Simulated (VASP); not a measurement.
Input of a VASP 6.6.1 run:

Contents of INCAR:

```
SYSTEM = Cs
ALGO = Normal ; EDIFF = 1E-6
ENCUT = 500 ; GGA = PS
GGA_COMPAT = .FALSE. ; ISIF = 2
ISMEAR = 0 ; LASPH = .TRUE.
LCHARG = .FALSE. ; LREAL = .FALSE.
LWAVE = .FALSE. ; NBANDS = 10
NELM = 120 ; PREC = Accurate
SIGMA = 0.05
```

Contents of KPOINTS:

```
k-points
0
G
  5 5 5
  0 0 0
```

Contents of POSCAR:

```
Cs
1.0
    0.0000000000      3.7745431198      3.7745431198
    3.7745431198      0.0000000000      3.7745431198
    3.7745431198      3.7745431198      0.0000000000
Cs
1
Direct
    0.0000000000      0.0000000000      0.0000000000
```

Potentials or basis: VASP PAW PBE potentials, release 64 (Cs_sv).

Command:

```sh
$ cat potpaw_PBE.64/Cs_sv/POTCAR > POTCAR
$ mpirun -np 1 vasp_std > vasp.out
```

Predict the band gap on the k mesh.

zero (an odd number of electrons rules out a gap without spin polarisation).

Estimate the pressure.

0.0 GPa.

Caveat: the PAW data sets were made with another functional, which shifts forces and pressure a little; spin-orbit coupling is left out, which moves the levels of the heavy elements.

Run time: the PBEsol single point behind this needed 10 s on one MPI rank of Intel Xeon 8481C. The host was shared, so the time is rough.
